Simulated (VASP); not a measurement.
# Ti in VASP: single point with PBE+D4

Aim: the single point of Ti with PBE+D4.

Everything below comes from runs of VASP 6.6.1. Logs are shortened: lines on timing, memory, paths and dates and some standing lists are left out, and cuts for length are marked.

## 1. The cell of the first run

The cell holds a slab with vacuum, 3 atoms: a = 2.893 Å, b = 2.893 Å, c = 28.532 Å, α = 90.00°, β = 90.00°, γ = 120.00°.

## 2. Single point, PBE+D4

Input file INCAR:

```
ALGO     = Normal         # electronic algorithm
DIPOL    = 0.5 0.5 0.325
EDIFF    = 1E-6           # SCF threshold, eV
ENCUT    = 400            # plane-wave cutoff, eV
GGA      = PE             # functional
GGA_COMPAT= F            
IDIPOL   = 3            
ISIF     = 2              # what is computed and relaxed
ISMEAR   = 1              # smearing method
IVDW     = 13             # dispersion correction
LASPH    = T              # aspherical terms in the spheres
LCHARG   = T              # write CHGCAR
LDIPOL   = T            
LELF     = T              # ELF
LREAL    = F              # projectors in reciprocal space
LVACPOTAV= T            
LVHAR    = T            
LWAVE    = F              # write WAVECAR
NBANDS   = 25             # bands
NELM     = 120            # most SCF steps
NELMDL   = -8           
PREC     = Accurate       # precision mode
SIGMA    = 0.1            # smearing width, eV
```

Input file KPOINTS:

```
k-points
0
Gamma
  15 15 1
```

Input file POSCAR:

```
Ti
1.0
    2.8932271096      0.0000000000      0.0000000000
   -1.4466135548      2.5056081758      0.0000000000
    0.0000000000      0.0000000000     28.5319263862
Ti
3
Direct
    0.6666666667      0.3333333333      0.2453392002
    0.3333333333      0.6666666667      0.3224455375
    0.6666666667      0.3333333333      0.4076759676
```

Potentials or basis: VASP PAW PBE potentials, release 64 (Ti_sv).

Launch:

```bash
$ cat potpaw_PBE.64/Ti_sv/POTCAR > POTCAR
$ mpirun -np 1 vasp_std > vasp.out
```

OUTCAR:

```text
EDIFF = 1E-6
   ENCUT = 400
   GGA = PE
   ISIF = 2
   ISMEAR = 1
   IVDW = 13
   LASPH = T
   LREAL = F
   NELM = 120
   NELMDL = -8
   PREC = Accurate

 ion  position               nearest neighbor table
   1  0.667  0.333  0.245-   2 2.76   2 2.76   2 2.76
   2  0.333  0.667  0.322-   1 2.76   1 2.76   1 2.76
   3  0.667  0.333  0.408-

  LATTYP: Found a hexagonal cell.
 ALAT       =     2.8932271096
 C/A-ratio  =     9.8616269326

  Lattice vectors:

 A1 = (   2.8932271096,   0.0000000000,   0.0000000000)
 A2 = (  -1.4466135548,   2.5056081758,   0.0000000000)
 A3 = (   0.0000000000,   0.0000000000,  28.5319263862)

Analysis of symmetry for initial positions (statically):
=====================================================================
 Subroutine PRICEL returns:
 Original cell was already a primitive cell.

 Routine SETGRP: Setting up the symmetry group for a
 hexagonal supercell.

 Subroutine GETGRP returns: Found  6 space group operations
 (whereof  6 operations were pure point group operations)
 out of a pool of 24 trial point group operations.

The static configuration has the point symmetry C_3v.

Analysis of symmetry for dynamics (positions and initial velocities):
=====================================================================
 Subroutine PRICEL returns:
 Original cell was already a primitive cell.

 Routine SETGRP: Setting up the symmetry group for a
 hexagonal supercell.

 Subroutine GETGRP returns: Found  6 space group operations
 (whereof  6 operations were pure point group operations)
 out of a pool of 24 trial point group operations.

The dynamic configuration has the point symmetry C_3v.

 Subroutine INISYM returns: Found  6 space group operations
 (whereof  6 operations are pure point group operations),
 and found     1 'primitive' translations

----------------------------------------------------------------------------------------

                                     Primitive cell

  volume of cell :     206.8363

  direct lattice vectors                    reciprocal lattice vectors
     2.893227110  0.000000000  0.000000000     0.345634809  0.199552350  0.000000000
    -1.446613555  2.505608176  0.000000000     0.000000000  0.399104700  0.000000000
     0.000000000  0.000000000 28.531926386     0.000000000  0.000000000  0.035048457

  length of vectors
     2.893227110  2.893227110 28.531926386     0.399104700  0.399104700  0.035048457

  position of ions in fractional coordinates (direct lattice)
     0.666666667  0.333333333  0.245339200
     0.333333333  0.666666667  0.322445538
     0.666666667  0.333333333  0.407675968

  ion indices of the primitive-cell ions
   primitive index   ion index
                 1           1
                 2           2
                 3           3

----------------------------------------------------------------------------------------

 KPOINTS: k-points

Automatic generation of k-mesh.
 Grid dimensions read from file:
 generate k-points for:   15   15    1

 Generating k-lattice:

  Cartesian coordinates                     Fractional coordinates (reciprocal lattice)
     0.023042321  0.013303490  0.000000000     0.066666667  0.000000000  0.000000000
     0.000000000  0.026606980  0.000000000     0.000000000  0.066666667  0.000000000
     0.000000000  0.000000000  0.035048457     0.000000000  0.000000000  1.000000000

  Length of vectors
     0.026606980  0.026606980  0.035048457

  Shift w.r.t. Gamma in fractional coordinates (k-lattice)
     0.000000000  0.000000000  0.000000000

 Subroutine IBZKPT returns following result:
 ===========================================

 Found     27 irreducible k-points:

 Following reciprocal coordinates:
            Coordinates               Weight
  0.000000  0.000000  0.000000      1.000000
  0.066667  0.000000  0.000000      6.000000
  0.133333  0.000000  0.000000      6.000000
  0.200000 -0.000000  0.000000      6.000000
  0.266667  0.000000  0.000000      6.000000
  0.333333  0.000000  0.000000      6.000000
[... 16 lines left out ...]
  0.333333  0.200000  0.000000     12.000000
  0.400000  0.200000  0.000000      6.000000
 [... further k-points ...]
   k-points           NKPTS =     27   k-points in BZ     NKDIM =     27   number of bands    NBANDS=     25
   number of dos      NEDOS =    301   number of ions     NIONS =      3
   total plane-waves  NPLWV =  76800
   dimension x,y,z NGX =    20 NGY =   20 NGZ =  192
   dimension x,y,z NGXF=    40 NGYF=   40 NGZF=  384
   ions per type =               3
   NGX,Y,Z   is equivalent  to a cutoff of  11.49, 11.49, 11.19 a.u.
   NGXF,Y,Z  is equivalent  to a cutoff of  22.98, 22.98, 22.37 a.u.
 SYSTEM =  unknown system
   PREC   = accura    normal or accurate (medium, high low for compatibility)
   ISTART =      0    job   : 0-new  1-cont  2-samecut
   ICHARG =      2    charge: 1-file 2-atom 10-const
   ISPIN  =      1    spin polarized calculation?
   LNONCOLLINEAR =      F non collinear calculations
   LSORBIT =      F    spin-orbit coupling
   LASPH  =      T    aspherical Exc in radial PAW
   ENCUT  =  400.0 eV  29.40 Ry    5.42 a.u.   4.72  4.72 46.53*2*pi/ulx,y,z
   NELM   =    120;   NELMIN=  2; NELMDL= -8     # of ELM steps
   EDIFF  = 0.1E-05   stopping-criterion for ELM
   LREAL  =      F    real-space projection
   EDIFFG = 0.1E-04   stopping-criterion for IOM
   NSW    =      0    number of steps for IOM
   IBRION =     -1    ionic relax: 0-MD 1-quasi-New 2-CG
   NFREE  =      0    steps in history (QN), initial steepest desc. (CG)
   ISIF   =      2    stress and relaxation
   ISYM   =      2    0-nonsym 1-usesym 2-fastsym
   POTIM  = 0.5000    time-step for ionic-motion
   TEBEG  =    0.0;   TEEND  =   0.0 temperature during run
   PSTRESS=    0.0 pullay stress
   NELECT =      36.0000    total number of electrons
   NUPDOWN=      -1.0000    fix difference up-down
   EMIN   =  10.00;   EMAX   =-10.00  energy-range for DOS
   EFERMI =   0.00;   METHOD = LEGACY
   ISMEAR =     1;   SIGMA  =   0.10  broadening in eV -4-tet -1-fermi 0-gaus
   EFERMI_NEDOS =   21; number of points for ismear=-14 and -15
   IALGO  =     38    algorithm
   IMIX   =      4    mixing-type and parameters
     AMIX     =   0.40;   BMIX     =  1.00
     AMIX_MAG =   1.60;   BMIX_MAG =  1.00
  volume/ion in A,a.u.               =      68.95       465.27
  Fermi-wavevector in a.u.,A,eV,Ry     =   0.914043  1.727291 11.367328  0.835475
  Thomas-Fermi vector in A             =   2.038625
   LORBIT       =      0    0 simple, 1 ext, 2 COOP (PROOUT), +10 PAW based schemes
   GGA     = PE    functional components
   LHFCALC =     F    Hartree Fock is set to
   AEXX    =    0.0000 exact exchange contribution
   IVDW    =    13    specifies the selected vdW correction
   LEPSILON=     F    determine dielectric tensor
   LRPA    =     F    only Hartree local field effects (RPA)
 non-spin polarized calculation
 Methfessel and Paxton  Order N= 1 SIGMA  =   0.10
  energy-cutoff  :      400.00
  volume of cell :      206.84
 maximum number of plane-waves:      3789
 NGX is ok and might be reduce to    20

 dipolmoment           0.000000      0.000000      0.005550 electrons x Angstroem

 number of electron      36.0000003 magnetization

 dipolmoment           0.000000      0.000000     -0.003446 electrons x Angstroem

 Free energy of the ion-electron system (eV)
  ---------------------------------------------------
  ext. energy  EPLUGINS =         0.00000000
  ---------------------------------------------------
  free energy    TOTEN  =       -21.59093453 eV

  energy without entropy =      -21.58656894  energy(sigma->0) =      -21.58947934

 E-fermi :  -1.0919     XC(G=0):  -3.5998

 val. band max:       -1.0965415941   @ k =   0.4000   0.0667   0.0000
 cond. band min:      -1.0908683690   @ k =   0.4000  -0.0000   0.0000
 fundamental gap:      0.0056732250
 Fermi energy:        -1.0918948451

 k-point     1 :       0.0000    0.0000    0.0000
  band No.  band energies     occupation
      1     -57.9247      2.00000
      2     -57.8625      2.00000
      3     -57.6221      2.00000
      4     -34.3775      2.00000
      5     -34.2283      2.00000
      6     -33.8492      2.00000
[... 17 lines left out ...]
     24       0.0582     -0.00000
     25       0.0582     -0.00000

 k-point     2 :       0.0667    0.0000    0.0000
  band No.  band energies     occupation
      1     -57.9209      2.00000
      2     -57.8583      2.00000
      3     -57.6190      2.00000
      4     -34.3700      2.00000
      5     -34.2265      2.00000
      6     -33.8736      2.00000
[... 17 lines left out ...]
     24       0.0582     -0.00000
     25       0.1349     -0.00000

 k-point     3 :       0.1333    0.0000    0.0000
  band No.  band energies     occupation
      1     -57.9102      2.00000
      2     -57.8464      2.00000
      3     -57.6101      2.00000
      4     -34.3490      2.00000
      5     -34.2222      2.00000
      6     -33.9414      2.00000
[... 17 lines left out ...]
     24       0.1000     -0.00000
     25       0.3569     -0.00000

 k-point     4 :       0.2000   -0.0000    0.0000
  band No.  band energies     occupation
      1     -57.8944      2.00000
      2     -57.8289      2.00000
      3     -57.5970      2.00000
      4     -34.3185      2.00000
      5     -34.2191      2.00000
      6     -34.0380      2.00000
[... 17 lines left out ...]
     24       0.4487     -0.00000
     25       0.7071     -0.00000
[... 477 lines left out ...]
 k-point    22 :       0.2667    0.2000    0.0000
  band No.  band energies     occupation
      1     -57.8419      2.00000
      2     -57.7702      2.00000
      3     -57.5535      2.00000
      4     -34.2981      2.00000
      5     -34.2598      2.00000
      6     -34.2368      2.00000
[... 17 lines left out ...]
     24       1.0775      0.00000
     25       1.3470      0.00000

 k-point    23 :       0.3333    0.2000    0.0000
  band No.  band energies     occupation
      1     -57.8331      2.00000
      2     -57.7603      2.00000
      3     -57.5463      2.00000
      4     -34.3223      2.00000
      5     -34.2916      2.00000
      6     -34.2429      2.00000
[... 17 lines left out ...]
     24       1.3911      0.00000
     25       1.5674      0.00000

 k-point    24 :       0.4000    0.2000    0.0000
  band No.  band energies     occupation
      1     -57.8300      2.00000
      2     -57.7567      2.00000
      3     -57.5437      2.00000
      4     -34.3312      2.00000
      5     -34.3031      2.00000
      6     -34.2444      2.00000
[... 17 lines left out ...]
     24       1.5310      0.00000
     25       1.6791      0.00000

 [... further k-points ...]

------------------------ aborting loop because EDIFF is reached ----------------------------------------

  DFT-D4 for vdW energy calculation

  Edisp (eV):   -0.43128

  FORCE on cell =-STRESS in cart. coord.  units (eV):
  Direction    XX          YY          ZZ          XY          YZ          ZX
  --------------------------------------------------------------------------------------
  -------------------------------------------------------------------------------------
  Total      -1.29680    -1.29680    -1.35642     0.00000     0.00000    -0.00000
  in kB     -10.04519   -10.04519   -10.50699     0.00000     0.00000    -0.00000
  external pressure =      -10.20 kB  Pullay stress =        0.00 kB

 VOLUME and BASIS-vectors are now :
 -----------------------------------------------------------------------------
  energy-cutoff  :      400.00
  volume of cell :      206.84
      direct lattice vectors                 reciprocal lattice vectors
     2.893227110  0.000000000  0.000000000     0.345634809  0.199552350  0.000000000
    -1.446613555  2.505608176  0.000000000     0.000000000  0.399104700  0.000000000
     0.000000000  0.000000000 28.531926386     0.000000000  0.000000000  0.035048457

 POSITION                                       TOTAL-FORCE (eV/Angst)
 -----------------------------------------------------------------------------------
      1.44661      0.83520      7.00000        -0.000000     -0.000000     -0.026901
     -0.00000      1.67041      9.19999        -0.000000      0.000000      0.485107
      1.44661      0.83520     11.63178         0.000000      0.000000     -0.458206
 -----------------------------------------------------------------------------------
    total drift:                                0.000000     -0.000000     -0.000041

  FREE ENERGIE OF THE ION-ELECTRON SYSTEM (eV)
  ---------------------------------------------------
  free  energy   TOTEN  =       -22.0222173803 eV

  energy  without entropy=      -22.0178517871  energy(sigma->0) =      -22.02076218

 vacuum level on the upper side and lower side of the slab         3.248         3.334
```

It took 5.7 min on 1 thread of Intel Xeon (Emerald Rapids), shared host; peak memory 0.29 GiB.

What came out:

| Quantity | Value |
| --- | --- |
| Free energy | -22.0222 eV |
| Largest force | 0.485 eV/Å |
| Band gap on the k mesh | zero (bands 18 and 19 overlap by 0.70 eV) |
| Dispersion energy per atom | -0.144 eV |

Forces on the atoms (eV/Å):
```
Ti   0.000  0.000 -0.027
Ti   0.000  0.000  0.485
Ti   0.000  0.000 -0.458
```
